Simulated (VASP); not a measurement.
# TiN in VASP: single point with PBE+D3(BJ)

Aim: the single point of TiN with PBE+D3(BJ).

All numbers are computed with VASP 6.6.1; they aren't measurements. Logs are shortened: lines on timing, memory, paths and dates and some standing lists are left out, and cuts for length are marked.

## (1) The cell of the first run

The cell holds a slab with vacuum, 16 atoms: a = 6.244 Å, b = 6.244 Å, c = 25.253 Å, α = 90.00°, β = 90.00°, γ = 120.00°.

## (2) Single point, PBE+D3(BJ)

INCAR reads:

```
PREC = Accurate
ENCUT = 520
EDIFF = 1E-6
ISMEAR = 1
SIGMA = 0.1
LREAL = F
LASPH = T
NELM = 120
ALGO = Normal
ISIF = 2
LWAVE = F
LCHARG = F
LDIPOL = T
IDIPOL = 3
DIPOL = 0.5 0.5 0.680
GGA = PE
IVDW = 12
NBANDS = 82
GGA_COMPAT = F
NELMDL = -8
```

KPOINTS reads:

```
regular mesh
0
Gamma
  6 6 1
```

POSCAR reads:

```
TiN
1.0
    5.4073332884      3.1219253297      0.0000000000
   -5.4073332884      3.1219253297      0.0000000000
    0.0000000000      0.0000000000     25.2527529704
Ti N
8 8
Direct
    0.3333333333      0.0000000000      0.6123409151
    0.3330671238      0.4946612102      0.6148193118
    0.8282607531      0.0002662095      0.6148193118
    0.8386721231      0.5050725803      0.6148193118
    0.6662132699      0.1681740512      0.7140892928
    0.6666666667      0.6666666667      0.7147190713
    0.1651592821      0.1647058853      0.7140892928
    0.1686274480      0.6671200635      0.7140892928
    0.5059172339      0.3335676278      0.6503320217
    0.4943170605      0.8274160994      0.6503320217
    0.0000000000      0.3333333333      0.6503748673
   -0.0002342944      0.8390162728      0.6503320217
    0.8345551593      0.5006591508      0.7412616995
    0.8326741825      0.0005626751      0.7412616995
    0.3327706582      0.4987781740      0.7412616995
    0.3333333333      0.0000000000      0.7411504425
```

Potentials or basis: VASP PAW PBE potentials, release 64 (Ti_sv, N).

Started as:

```
cat potpaw_PBE.64/Ti_sv/POTCAR potpaw_PBE.64/N/POTCAR > POTCAR
mpirun -np 1 vasp_std > vasp.out
```

OUTCAR:

```text
PREC = Accurate
   ENCUT = 520
   EDIFF = 1E-6
   ISMEAR = 1
   LREAL = F
   LASPH = T
   NELM = 120
   ISIF = 2
   GGA = PE
   IVDW = 12
   NELMDL = -8
 IVDW          = 12

 ion  position               nearest neighbor table
   1  0.333  0.000  0.612-  12 2.04  10 2.04   9 2.04
   2  0.333  0.495  0.615-  10 2.01  11 2.01   9 2.02
   3  0.828  0.000  0.615-  12 2.01  11 2.01  10 2.02
   4  0.839  0.505  0.615-   9 2.01  11 2.01  12 2.02
   5  0.666  0.168  0.714-  13 1.92  16 1.93  14 1.93
   6  0.667  0.667  0.715-  14 1.93  13 1.93  15 1.93
[... 8 lines left out ...]
  15  0.333  0.499  0.741-   8 1.92   6 1.93   7 1.93
  16  0.333  0.000  0.741-   7 1.93   8 1.93   5 1.93

  LATTYP: Found a hexagonal cell.
 ALAT       =     6.2438506593
 C/A-ratio  =     4.0444197576

  Lattice vectors:

 A1 = (   5.4073332884,   3.1219253297,   0.0000000000)
 A2 = (  -5.4073332884,   3.1219253297,   0.0000000000)
 A3 = (   0.0000000000,   0.0000000000,  25.2527529704)

Analysis of symmetry for initial positions (statically):
=====================================================================
 Subroutine PRICEL returns:
 Original cell was already a primitive cell.

 Routine SETGRP: Setting up the symmetry group for a
 hexagonal supercell.

 Subroutine GETGRP returns: Found  3 space group operations
 (whereof  1 operations were pure point group operations)
 out of a pool of 24 trial point group operations.

The static configuration has the point symmetry C_1 .
 The point group associated with its full space group is C_3 .

Analysis of symmetry for dynamics (positions and initial velocities):
=====================================================================
 Subroutine PRICEL returns:
 Original cell was already a primitive cell.

 Routine SETGRP: Setting up the symmetry group for a
 hexagonal supercell.

 Subroutine GETGRP returns: Found  3 space group operations
 (whereof  1 operations were pure point group operations)
 out of a pool of 24 trial point group operations.

The dynamic configuration has the point symmetry C_1 .
 The point group associated with its full space group is C_3 .

 Subroutine INISYM returns: Found  3 space group operations
 (whereof  1 operations are pure point group operations),
 and found     1 'primitive' translations

----------------------------------------------------------------------------------------

                                     Primitive cell

  volume of cell :     852.5981

  direct lattice vectors                    reciprocal lattice vectors
     5.407333288  3.121925330  0.000000000     0.092467021  0.160157578  0.000000000
    -5.407333288  3.121925330  0.000000000    -0.092467021  0.160157578  0.000000000
     0.000000000  0.000000000 25.252752970     0.000000000  0.000000000  0.039599643

  length of vectors
     6.243850659  6.243850659 25.252752970     0.184934042  0.184934042  0.039599643

  position of ions in fractional coordinates (direct lattice)
     0.333333333  0.000000000  0.612340915
     0.333067124  0.494661210  0.614819312
     0.828260753  0.000266209  0.614819312
     0.838672123  0.505072580  0.614819312
     0.666213270  0.168174051  0.714089293
     0.666666667  0.666666667  0.714719071
[... 8 lines left out ...]
     0.332770658  0.498778174  0.741261700
     0.333333333  0.000000000  0.741150443

  ion indices of the primitive-cell ions
   primitive index   ion index
                 1           1
                 2           2
                 3           3
                 4           4
                 5           5
                 6           6
[... 8 lines left out ...]
                15          15
                16          16

----------------------------------------------------------------------------------------

 KPOINTS: regular mesh

Automatic generation of k-mesh.
 Grid dimensions read from file:
 generate k-points for:    6    6    1

 Generating k-lattice:

  Cartesian coordinates                     Fractional coordinates (reciprocal lattice)
     0.015411170  0.026692930  0.000000000     0.166666667  0.000000000  0.000000000
    -0.015411170  0.026692930  0.000000000     0.000000000  0.166666667  0.000000000
     0.000000000  0.000000000  0.039599643     0.000000000  0.000000000  1.000000000

  Length of vectors
     0.030822340  0.030822340  0.039599643

  Shift w.r.t. Gamma in fractional coordinates (k-lattice)
     0.000000000  0.000000000  0.000000000

 Subroutine IBZKPT returns following result:
 ===========================================

 Found      8 irreducible k-points:

 Following reciprocal coordinates:
            Coordinates               Weight
  0.000000  0.000000  0.000000      1.000000
  0.166667  0.000000  0.000000      6.000000
  0.333333  0.000000  0.000000      6.000000
  0.500000  0.000000  0.000000      3.000000
  0.166667  0.166667  0.000000      6.000000
  0.333333  0.166667  0.000000      6.000000
 -0.333333  0.500000  0.000000      6.000000
  0.333333  0.333333  0.000000      2.000000
   k-points           NKPTS =      8   k-points in BZ     NKDIM =      8   number of bands    NBANDS=     82
   number of dos      NEDOS =    301   number of ions     NIONS =     16
   total plane-waves  NPLWV = 442368
   dimension x,y,z NGX =    48 NGY =   48 NGZ =  192
   dimension x,y,z NGXF=    96 NGYF=   96 NGZF=  384
   ions per type =               8   8
   NGX,Y,Z   is equivalent  to a cutoff of  12.78, 12.78, 12.64 a.u.
   NGXF,Y,Z  is equivalent  to a cutoff of  25.56, 25.56, 25.28 a.u.
 SYSTEM =  unknown system
   PREC   = accura    normal or accurate (medium, high low for compatibility)
   ISTART =      0    job   : 0-new  1-cont  2-samecut
   ICHARG =      2    charge: 1-file 2-atom 10-const
   ISPIN  =      1    spin polarized calculation?
   LNONCOLLINEAR =      F non collinear calculations
   LSORBIT =      F    spin-orbit coupling
   LASPH  =      T    aspherical Exc in radial PAW
   ENCUT  =  520.0 eV  38.22 Ry    6.18 a.u.  11.61 11.61 46.95*2*pi/ulx,y,z
   NELM   =    120;   NELMIN=  2; NELMDL= -8     # of ELM steps
   EDIFF  = 0.1E-05   stopping-criterion for ELM
   LREAL  =      F    real-space projection
   EDIFFG = 0.1E-04   stopping-criterion for IOM
   NSW    =      0    number of steps for IOM
   IBRION =     -1    ionic relax: 0-MD 1-quasi-New 2-CG
   NFREE  =      0    steps in history (QN), initial steepest desc. (CG)
   ISIF   =      2    stress and relaxation
   ISYM   =      2    0-nonsym 1-usesym 2-fastsym
   POTIM  = 0.5000    time-step for ionic-motion
   TEBEG  =    0.0;   TEEND  =   0.0 temperature during run
   PSTRESS=    0.0 pullay stress
   NELECT =     136.0000    total number of electrons
   NUPDOWN=      -1.0000    fix difference up-down
   EMIN   =  10.00;   EMAX   =-10.00  energy-range for DOS
   EFERMI =   0.00;   METHOD = LEGACY
   ISMEAR =     1;   SIGMA  =   0.10  broadening in eV -4-tet -1-fermi 0-gaus
   EFERMI_NEDOS =   21; number of points for ismear=-14 and -15
   IALGO  =     38    algorithm
   IMIX   =      4    mixing-type and parameters
     AMIX     =   0.40;   BMIX     =  1.00
     AMIX_MAG =   1.60;   BMIX_MAG =  1.00
  volume/ion in A,a.u.               =      53.29       359.60
  Fermi-wavevector in a.u.,A,eV,Ry     =   0.887850  1.677794 10.725172  0.788278
  Thomas-Fermi vector in A             =   2.009203
   LORBIT       =      0    0 simple, 1 ext, 2 COOP (PROOUT), +10 PAW based schemes
   GGA     = PE    functional components
   LHFCALC =     F    Hartree Fock is set to
   AEXX    =    0.0000 exact exchange contribution
   IVDW    =    12    specifies the selected vdW correction
   LEPSILON=     F    determine dielectric tensor
   LRPA    =     F    only Hartree local field effects (RPA)
 non-spin polarized calculation
 Methfessel and Paxton  Order N= 1 SIGMA  =   0.10
  energy-cutoff  :      520.00
  volume of cell :      852.60
 maximum number of plane-waves:     22978
 NGX is ok and might be reduce to    48
   NGX = 23   NGY = 23   NGZ = 93

 dipolmoment           0.000000      0.000000     -0.419937 electrons x Angstroem

 number of electron     135.9999997 magnetization

 dipolmoment           0.000000      0.000000      0.202948 electrons x Angstroem

 Free energy of the ion-electron system (eV)
  ---------------------------------------------------
  ext. energy  EPLUGINS =         0.00000000
  ---------------------------------------------------
  free energy    TOTEN  =      -143.39219755 eV

  energy without entropy =     -143.41031731  energy(sigma->0) =     -143.39823747

 E-fermi :  -2.1372     XC(G=0):  -3.2241

 val. band max:       -2.1680898739   @ k =   0.0000   0.0000   0.0000
 cond. band min:      -2.0651664425   @ k =   0.3333   0.3333   0.0000
 fundamental gap:      0.1029234314
 Fermi energy:        -2.1372367681

 k-point     1 :       0.0000    0.0000    0.0000
  band No.  band energies     occupation
      1     -59.8676      2.00000
      2     -59.8254      2.00000
      3     -59.8254      2.00000
      4     -59.8232      2.00000
      5     -59.5971      2.00000
      6     -59.5496      2.00000
[... 72 lines left out ...]
     79      -0.5658     -0.00000
     80      -0.5655     -0.00000

 k-point     2 :       0.1667    0.0000    0.0000
  band No.  band energies     occupation
      1     -59.8647      2.00000
      2     -59.8278      2.00000
      3     -59.8254      2.00000
      4     -59.8236      2.00000
      5     -59.5959      2.00000
      6     -59.5492      2.00000
[... 72 lines left out ...]
     79      -0.6130     -0.00000
     80      -0.5843     -0.00000

 k-point     3 :       0.3333    0.0000    0.0000
  band No.  band energies     occupation
      1     -59.8569      2.00000
      2     -59.8355      2.00000
      3     -59.8255      2.00000
      4     -59.8238      2.00000
      5     -59.5934      2.00000
      6     -59.5478      2.00000
[... 72 lines left out ...]
     79      -0.6237     -0.00000
     80      -0.6093     -0.00000

 k-point     4 :       0.5000    0.0000    0.0000
  band No.  band energies     occupation
      1     -59.8469      2.00000
      2     -59.8455      2.00000
      3     -59.8255      2.00000
      4     -59.8238      2.00000
      5     -59.5921      2.00000
      6     -59.5467      2.00000
[... 72 lines left out ...]
     79      -0.6420     -0.00000
     80      -0.6316     -0.00000

 k-point     5 :       0.1667    0.1667    0.0000
  band No.  band energies     occupation
      1     -59.8594      2.00000
      2     -59.8308      2.00000
      3     -59.8295      2.00000
      4     -59.8220      2.00000
      5     -59.5941      2.00000
      6     -59.5481      2.00000
[... 72 lines left out ...]
     79      -0.6946     -0.00000
     80      -0.6858     -0.00000

 k-point     6 :       0.3333    0.1667    0.0000
  band No.  band energies     occupation
      1     -59.8502      2.00000
      2     -59.8394      2.00000
      3     -59.8315      2.00000
      4     -59.8206      2.00000
      5     -59.5921      2.00000
      6     -59.5460      2.00000
[... 72 lines left out ...]
     79      -0.7751     -0.00000
     80      -0.6911     -0.00000

 k-point     7 :      -0.3333    0.5000    0.0000
  band No.  band energies     occupation
      1     -59.8502      2.00000
      2     -59.8394      2.00000
      3     -59.8315      2.00000
      4     -59.8206      2.00000
      5     -59.5921      2.00000
      6     -59.5460      2.00000
[... 72 lines left out ...]
     79      -0.7753     -0.00000
     80      -0.6894     -0.00000

 k-point     8 :       0.3333    0.3333    0.0000
  band No.  band energies     occupation
      1     -59.8418      2.00000
      2     -59.8413      2.00000
      3     -59.8395      2.00000
      4     -59.8192      2.00000
      5     -59.5915      2.00000
      6     -59.5420      2.00000
[... 72 lines left out ...]
     79      -0.8708     -0.00000
     80      -0.8394     -0.00000
 [bands above 80 left out]

------------------------ aborting loop because EDIFF is reached ----------------------------------------

 vacuum level on the upper side and lower side of the slab       (xc-potential included)         0.393        -0.652

 Edisp (eV)   -3.92094

 E8    (eV) :    -1.7332

  FORCE on cell =-STRESS in cart. coord.  units (eV):
  Direction    XX          YY          ZZ          XY          YZ          ZX
  --------------------------------------------------------------------------------------
  -------------------------------------------------------------------------------------
  Total     -12.00437   -12.00437    -3.83781    -0.00000     0.00000    -0.00000
  in kB     -22.55826   -22.55826    -7.21190    -0.00000     0.00000    -0.00000
  external pressure =      -17.44 kB  Pullay stress =        0.00 kB

 VOLUME and BASIS-vectors are now :
 -----------------------------------------------------------------------------
  energy-cutoff  :      520.00
  volume of cell :      852.60
      direct lattice vectors                 reciprocal lattice vectors
     5.407333288  3.121925330  0.000000000     0.092467021  0.160157578  0.000000000
    -5.407333288  3.121925330  0.000000000    -0.092467021  0.160157578  0.000000000
     0.000000000  0.000000000 25.252752970     0.000000000  0.000000000  0.039599643

 POSITION                                       TOTAL-FORCE (eV/Angst)
 -----------------------------------------------------------------------------------
      1.80244      1.04064     15.46329         0.000000     -0.000000      1.157639
     -0.87379      2.58411     15.52588        -0.070326      0.137838      0.729248
      4.47724      2.58660     15.52588         0.154534     -0.008015      0.729248
      1.80388      4.19507     15.52588        -0.084208     -0.129823      0.729248
      2.69306      2.60489     18.03272        -0.027908     -0.026239     -0.211598
      0.00000      4.16257     18.04862         0.000000     -0.000000     -0.234479
[... 8 lines left out ...]
     -0.89766      2.59603     18.71890         0.005382      0.008292      0.076453
      1.80244      1.04064     18.71609         0.000000     -0.000000      0.118301
 -----------------------------------------------------------------------------------
    total drift:                                0.000004     -0.000001      0.000461

  FREE ENERGIE OF THE ION-ELECTRON SYSTEM (eV)
  ---------------------------------------------------
  free  energy   TOTEN  =      -147.3131417237 eV

  energy  without entropy=     -147.3312614894  energy(sigma->0) =     -147.31918165

 vacuum level on the upper side and lower side of the slab         3.405         2.333
```

It took 38 min on 1 thread of Intel Xeon 8259CL, shared host; peak memory 1.1 GiB.

What came out:

| Item | Value |
| --- | --- |
| Free energy | -147.3131 eV |
| Largest force | 1.158 eV/Å |
| Band gap on the k mesh | 0.10 eV |
| Dispersion energy per atom | -0.245 eV |

Forces on the atoms (eV/Å):
```
Ti   0.000  0.000  1.158
Ti  -0.070  0.138  0.729
Ti   0.155 -0.008  0.729
Ti  -0.084 -0.130  0.729
Ti  -0.028 -0.026 -0.212
Ti   0.000  0.000 -0.234
Ti   0.037 -0.011 -0.212
Ti  -0.009  0.037 -0.212
N   -0.132 -0.193 -0.727
N   -0.101  0.211 -0.727
N    0.000  0.000 -0.643
N    0.233 -0.018 -0.727
N   -0.010  0.001  0.076
N    0.004 -0.009  0.076
N    0.005  0.008  0.076
N    0.000  0.000  0.118
```
